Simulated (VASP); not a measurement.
# Ge (Fd-3m) in VASP: single point with LDA

Aim: the single point of Ge with LDA.

Everything below comes from runs of VASP 6.6.1. Logs are shortened: lines on timing, memory, paths and dates and some standing lists are left out, and cuts for length are marked.

**1. The cell of the first run**

The structure is cubic, space group Fd-3m (No. 227). The conventional cell has a = 5.622 Å, b = 5.622 Å, c = 5.622 Å, α = 90.00°, β = 90.00°, γ = 90.00°. Ge (site symmetry -43m) has 4 Ge at 2.43 Å within 3.2 Å.

**2. Single point, LDA**

File POSCAR:

```
Ge
1.0
    0.0000000000      2.8107739348      2.8107739348
    2.8107739348      0.0000000000      2.8107739348
    2.8107739348      2.8107739348      0.0000000000
Ge
2
Direct
    0.0000000000      0.0000000000      0.0000000000
    0.2500000000      0.2500000000      0.2500000000
```

File INCAR.step1:

```
PREC     = Accurate       # precision mode
ENCUT    = 410            # plane-wave cutoff, eV
EDIFF    = 1E-6           # SCF threshold, eV
ISMEAR   = 0              # smearing method
SIGMA    = 0.1            # smearing width, eV
LREAL    = False          # projectors in reciprocal space
LASPH    = True           # aspherical terms in the spheres
NELM     = 120            # most SCF steps
ALGO     = Normal         # electronic algorithm
ISIF     = 2              # what is computed and relaxed
LWAVE    = False          # write WAVECAR
LCHARG   = True           # write CHGCAR
NBANDS   = 21             # bands
GGA_COMPAT= False        
NEDOS    = 2001           # points of the DOS
LORBIT   = 11             # projections on sites
```

File KPOINTS.step1:

```
regular mesh
0
Gamma
  14 14 14
```

File INCAR.step2:

```
PREC     = Accurate       # precision mode
ENCUT    = 410            # plane-wave cutoff, eV
EDIFF    = 1E-6           # SCF threshold, eV
ISMEAR   = -5             # smearing method
SIGMA    = 0.1            # smearing width, eV
LREAL    = False          # projectors in reciprocal space
LASPH    = True           # aspherical terms in the spheres
NELM     = 120            # most SCF steps
ALGO     = Normal         # electronic algorithm
ISIF     = 2              # what is computed and relaxed
LWAVE    = False          # write WAVECAR
LCHARG   = False          # write CHGCAR
LORBIT   = 11             # projections on sites
NEDOS    = 2001           # points of the DOS
ICHARG   = 11             # starting density
GGA_COMPAT= False
```

File KPOINTS.step2:

```
regular mesh
0
Gamma
  21 21 21
```

Potentials or basis: VASP PAW LDA potentials, release 64 (Ge_d).

Started as:

```
$ cat potpaw_LDA.64/Ge_d/POTCAR > POTCAR
$ cp INCAR.step1 INCAR
$ cp KPOINTS.step1 KPOINTS
$ mpirun -np 1 vasp_std > vasp.out
$ cp INCAR.step2 INCAR
$ cp KPOINTS.step2 KPOINTS
$ mpirun -np 1 vasp_std > vasp.out
```

OUTCAR:

```text
PREC = Accurate
   ENCUT = 410
   EDIFF = 1E-6
   ISMEAR = -5
   LREAL = False
   LASPH = True
   NELM = 120
   ISIF = 2
   LORBIT = 11
   ICHARG = 11

 ion  position               nearest neighbor table
   1  0.000  0.000  0.000-   2 2.43   2 2.43   2 2.43   2 2.43
   2  0.250  0.250  0.250-   1 2.43   1 2.43   1 2.43   1 2.43

  LATTYP: Found a face centered cubic cell.
 ALAT       =     5.6215478696

  Lattice vectors:

 A1 = (   0.0000000000,   2.8107739348,   2.8107739348)
 A2 = (   2.8107739348,   0.0000000000,   2.8107739348)
 A3 = (   2.8107739348,   2.8107739348,   0.0000000000)

Analysis of symmetry for initial positions (statically):
=====================================================================
 Subroutine PRICEL returns:
 Original cell was already a primitive cell.

 Routine SETGRP: Setting up the symmetry group for a
 face centered cubic supercell.

 Subroutine GETGRP returns: Found 48 space group operations
 (whereof 24 operations were pure point group operations)
 out of a pool of 48 trial point group operations.

The static configuration has the point symmetry T_d .
 The point group associated with its full space group is O_h .

Analysis of symmetry for dynamics (positions and initial velocities):
=====================================================================
 Subroutine PRICEL returns:
 Original cell was already a primitive cell.

 Routine SETGRP: Setting up the symmetry group for a
 face centered cubic supercell.

 Subroutine GETGRP returns: Found 48 space group operations
 (whereof 24 operations were pure point group operations)
 out of a pool of 48 trial point group operations.

The dynamic configuration has the point symmetry T_d .
 The point group associated with its full space group is O_h .

 Subroutine INISYM returns: Found 48 space group operations
 (whereof 24 operations are pure point group operations),
 and found     1 'primitive' translations

----------------------------------------------------------------------------------------

                                     Primitive cell

  volume of cell :      44.4128

  direct lattice vectors                    reciprocal lattice vectors
     0.000000000  2.810773935  2.810773935    -0.177886949  0.177886949  0.177886949
     2.810773935  0.000000000  2.810773935     0.177886949 -0.177886949  0.177886949
     2.810773935  2.810773935  0.000000000     0.177886949  0.177886949 -0.177886949

  length of vectors
     3.975034619  3.975034619  3.975034619     0.308109234  0.308109234  0.308109234

  position of ions in fractional coordinates (direct lattice)
     0.000000000  0.000000000  0.000000000
     0.250000000  0.250000000  0.250000000

  ion indices of the primitive-cell ions
   primitive index   ion index
                 1           1
                 2           2

----------------------------------------------------------------------------------------

 KPOINTS: regular mesh

Automatic generation of k-mesh.
 Grid dimensions read from file:
 generate k-points for:   21   21   21

 Generating k-lattice:

  Cartesian coordinates                     Fractional coordinates (reciprocal lattice)
    -0.008470807  0.008470807  0.008470807     0.047619048  0.000000000  0.000000000
     0.008470807 -0.008470807  0.008470807     0.000000000  0.047619048  0.000000000
     0.008470807  0.008470807 -0.008470807     0.000000000  0.000000000  0.047619048

  Length of vectors
     0.014671868  0.014671868  0.014671868

  Shift w.r.t. Gamma in fractional coordinates (k-lattice)
     0.000000000  0.000000000  0.000000000

 TETIRR: Found   1276 inequivalent tetrahedra from    55566

 Subroutine IBZKPT returns following result:
 ===========================================

 Found    286 irreducible k-points:

 Following reciprocal coordinates:
            Coordinates               Weight
  0.000000  0.000000  0.000000      1.000000
  0.047619  0.000000  0.000000      8.000000
  0.095238  0.000000  0.000000      8.000000
  0.142857  0.000000  0.000000      8.000000
  0.190476  0.000000  0.000000      8.000000
  0.238095  0.000000  0.000000      8.000000
[... 16 lines left out ...]
 -0.428571  0.047619  0.000000     24.000000
 -0.380952  0.047619  0.000000     24.000000
 [... further k-points ...]
   k-points           NKPTS =    286   k-points in BZ     NKDIM =    286   number of bands    NBANDS=     18
   number of dos      NEDOS =   2001   number of ions     NIONS =      2
   total plane-waves  NPLWV =  21952
   dimension x,y,z NGX =    28 NGY =   28 NGZ =   28
   dimension x,y,z NGXF=    56 NGYF=   56 NGZF=   56
   ions per type =               2
   NGX,Y,Z   is equivalent  to a cutoff of  11.71, 11.71, 11.71 a.u.
   NGXF,Y,Z  is equivalent  to a cutoff of  23.42, 23.42, 23.42 a.u.
 SYSTEM =  unknown system
   PREC   = accura    normal or accurate (medium, high low for compatibility)
   ISTART =      0    job   : 0-new  1-cont  2-samecut
   ICHARG =     11    charge: 1-file 2-atom 10-const
   ISPIN  =      1    spin polarized calculation?
   LNONCOLLINEAR =      F non collinear calculations
   LSORBIT =      F    spin-orbit coupling
   LASPH  =      T    aspherical Exc in radial PAW
   ENCUT  =  410.0 eV  30.13 Ry    5.49 a.u.   6.56  6.56  6.56*2*pi/ulx,y,z
   NELM   =    120;   NELMIN=  2; NELMDL=  0     # of ELM steps
   EDIFF  = 0.1E-05   stopping-criterion for ELM
   LREAL  =      F    real-space projection
   EDIFFG = 0.1E-04   stopping-criterion for IOM
   NSW    =      0    number of steps for IOM
   IBRION =     -1    ionic relax: 0-MD 1-quasi-New 2-CG
   NFREE  =      0    steps in history (QN), initial steepest desc. (CG)
   ISIF   =      2    stress and relaxation
   ISYM   =      2    0-nonsym 1-usesym 2-fastsym
   POTIM  = 0.5000    time-step for ionic-motion
   TEBEG  =    0.0;   TEEND  =   0.0 temperature during run
   PSTRESS=    0.0 pullay stress
   NELECT =      28.0000    total number of electrons
   NUPDOWN=      -1.0000    fix difference up-down
   EMIN   =  10.00;   EMAX   =-10.00  energy-range for DOS
   EFERMI =   0.00;   METHOD = LEGACY
   ISMEAR =    -5;   SIGMA  =   0.10  broadening in eV -4-tet -1-fermi 0-gaus
   EFERMI_NEDOS =   21; number of points for ismear=-14 and -15
   IALGO  =     38    algorithm
   IMIX   =      4    mixing-type and parameters
     AMIX     =   0.40;   BMIX     =  1.00
     AMIX_MAG =   1.60;   BMIX_MAG =  1.00
  volume/ion in A,a.u.               =      22.21       149.86
  Fermi-wavevector in a.u.,A,eV,Ry     =   1.403756  2.652714 26.810697  1.970531
  Thomas-Fermi vector in A             =   2.526386
   LORBIT       =     11    0 simple, 1 ext, 2 COOP (PROOUT), +10 PAW based schemes
   GGA     = CA    functional components
   LHFCALC =     F    Hartree Fock is set to
   AEXX    =    0.0000 exact exchange contribution
   IVDW    =     0    specifies the selected vdW correction
   LEPSILON=     F    determine dielectric tensor
   LRPA    =     F    only Hartree local field effects (RPA)
 non-spin polarized calculation
 Fermi weights with tetrahedron method with Bloechl corrections
  energy-cutoff  :      410.00
  volume of cell :       44.41
 maximum number of plane-waves:       871

 number of electron      28.0000006 magnetization

 Free energy of the ion-electron system (eV)
  ---------------------------------------------------
  ext. energy  EPLUGINS =         0.00000000
  ---------------------------------------------------
  free energy    TOTEN  =       -10.39410949 eV

  energy without entropy =      -10.39410949  energy(sigma->0) =      -10.39410949

 E-fermi :   4.9126     XC(G=0): -10.3798

 val. band max:        4.9099415721   @ k =   0.0000   0.0000   0.0000
 cond. band min:       4.9448613909   @ k =   0.0000   0.0000   0.0000
 fundamental gap:      0.0349198188
 Fermi energy:         4.9126011317

 k-point     1 :       0.0000    0.0000    0.0000
  band No.  band energies     occupation
      1     -20.0514      2.00000
      2     -20.0514      2.00000
      3     -20.0514      2.00000
      4     -20.0129      2.00000
      5     -20.0129      2.00000
      6     -19.7930      2.00000
[... 10 lines left out ...]
     17       7.4498      0.00000
     18       7.4498      0.00000

 k-point     2 :       0.0476    0.0000    0.0000
  band No.  band energies     occupation
      1     -20.0531      2.00000
      2     -20.0531      2.00000
      3     -20.0510      2.00000
      4     -20.0107      2.00000
      5     -20.0107      2.00000
      6     -19.7955      2.00000
[... 10 lines left out ...]
     17       7.5296      0.00000
     18       7.5631      0.00000

 k-point     3 :       0.0952    0.0000    0.0000
  band No.  band energies     occupation
      1     -20.0570      2.00000
      2     -20.0570      2.00000
      3     -20.0501      2.00000
      4     -20.0051      2.00000
      5     -20.0051      2.00000
      6     -19.8008      2.00000
[... 10 lines left out ...]
     17       7.7391      0.00000
     18       7.9826      0.00000

 k-point     4 :       0.1429    0.0000    0.0000
  band No.  band energies     occupation
      1     -20.0617      2.00000
      2     -20.0617      2.00000
      3     -20.0480      2.00000
      4     -19.9980      2.00000
      5     -19.9980      2.00000
      6     -19.8067      2.00000
[... 375 lines left out ...]
      4     -19.9677      2.00000
      5     -19.9667      2.00000
      6     -19.8289      2.00000
[... 10 lines left out ...]
     17       8.7344      0.00000
     18      12.0378      0.00000

 k-point    23 :      -0.4286    0.0476    0.0000
  band No.  band energies     occupation
      1     -20.0786      2.00000
      2     -20.0780      2.00000
      3     -20.0306      2.00000
      4     -19.9695      2.00000
      5     -19.9660      2.00000
      6     -19.8304      2.00000
[... 10 lines left out ...]
     17       8.6957      0.00000
     18      12.0642      0.00000

 k-point    24 :      -0.3810    0.0476    0.0000
  band No.  band energies     occupation
      1     -20.0778      2.00000
      2     -20.0773      2.00000
      3     -20.0322      2.00000
      4     -19.9719      2.00000
      5     -19.9664      2.00000
      6     -19.8312      2.00000
[... 10 lines left out ...]
     17       8.7141      0.00000
     18      12.0838      0.00000

 [... further k-points ...]

------------------------ aborting loop because EDIFF is reached ----------------------------------------

  FORCE on cell =-STRESS in cart. coord.  units (eV):
  Direction    XX          YY          ZZ          XY          YZ          ZX
  --------------------------------------------------------------------------------------
  -------------------------------------------------------------------------------------
  Total       -0.0762768     -0.0762768     -0.0762768      0.0000000     -0.0000000      0.0000000
  in kB       -2.7516633     -2.7516633     -2.7516633      0.0000000     -0.0000000      0.0000000
  external PRESSURE =      -2.7516633 kB  Pullay stress =       0.0000000 kB

 VOLUME and BASIS-vectors are now :
 -----------------------------------------------------------------------------
  energy-cutoff  :      410.00
  volume of cell :       44.41
      direct lattice vectors                 reciprocal lattice vectors
     0.000000000  2.810773935  2.810773935    -0.177886949  0.177886949  0.177886949
     2.810773935  0.000000000  2.810773935     0.177886949 -0.177886949  0.177886949
     2.810773935  2.810773935  0.000000000     0.177886949  0.177886949 -0.177886949

 POSITION                                       TOTAL-FORCE (eV/Angst)
 -----------------------------------------------------------------------------------
      0.00000      0.00000      0.00000         0.000000      0.000000      0.000000
      1.40539      1.40539      1.40539        -0.000000     -0.000000     -0.000000
 -----------------------------------------------------------------------------------
    total drift:                                0.000000      0.000000     -0.000000

  FREE ENERGIE OF THE ION-ELECTRON SYSTEM (eV)
  ---------------------------------------------------
  free  energy   TOTEN  =       -10.3941094871 eV

  energy  without entropy=      -10.3941094871  energy(sigma->0) =      -10.39410949

 total charge

# of ion       s       p       d       tot
------------------------------------------
    1        1.139   1.284  10.026  12.449
    2        1.139   1.284  10.026  12.449
--------------------------------------------------
tot          2.279   2.568  20.051  24.898
```

Run time: 4.2 min. Hardware: 1 thread of Intel Xeon 8481C, shared host; peak memory 0.24 GiB.

What came out:

* Valence electrons inside the program's atomic spheres: Ge 12.45

Levels at points of the mesh, in eV from the valence-band top:
| k point | band 10 | band 11 | band 12 | band 13 | band 14 | band 15 | band 16 | band 17 | band 18 |
| --- | --- | --- | --- | --- | --- | --- | --- | --- | --- |
| (0.00, 0.00, 0.00) | -24.69 | -12.95 | 0.00 | 0.00 | 0.00 | 0.03 | 2.54 | 2.54 | 2.54 |
